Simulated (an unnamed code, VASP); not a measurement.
**One calculation of KOs3, two programs**

```
K Os
1.0
     0.00000    3.18899    3.18899
     3.18899    0.00000    3.18899
     3.18899    3.18899    0.00000
K Os
1 3
Direct
  0.00000 0.00000 0.00000
  0.50000 0.50000 0.50000
  0.75000 0.75000 0.75000
  0.25000 0.25000 0.25000
```

Alike in both runs: functional PBE; k mesh 12 × 12 × 12; occupations gaussian, width 0.1 eV; no spin polarisation.

The unnamed code relaxed the structure, and its values are those at the end. VASP's run is a single point on that final structure, the one shown.

|  | VASP | unnamed code |
| --- | --- | --- |
| version | VASP 6.6.1 | unnamed code |
| potentials or method | VASP PAW PBE potentials, release 64 (K_sv, Os) | scalar-relativistic, plane waves, PAW |
| plane-wave cutoff (eV) | 520 | 420 |
| valence electrons in the cell | 33 | 57 |

|  | VASP | unnamed code | unnamed code less VASP |
| --- | --- | --- | --- |
| gap on the k mesh at the Fermi level (eV) | none | none | - |
| pressure (GPa) | 0.6 | 0.0 | -0.55 |

A gap of «none» marks a metal or a gap that the smearing closes. VASP's potentials hold 33 valence electrons a cell and the unnamed code's 57, so a difference there can come from the potentials and not from the codes.

Neither program's run includes spin-orbit coupling.

Run times:

|  | unnamed code | VASP |
| --- | --- | --- |
| wall time | 18 s | not given |
| run on | 1 thread | 1 core |
| processor | Intel Xeon 6975P-C (Granite Rapids) | Intel Xeon 6975P-C (Granite Rapids) |
| launch command | `dft run input.yaml --threads 1 --pin off --max-ram 2560MiB --backend cpu --events-out ev --progress --plain --runs-dir out` | `mpirun -np 1 vasp_std > vasp.out` |

Each time is that of a single run on a shared host, so it is rough. The unnamed code's time covers its whole relaxation, of 4 steps. The unnamed code was a development build.
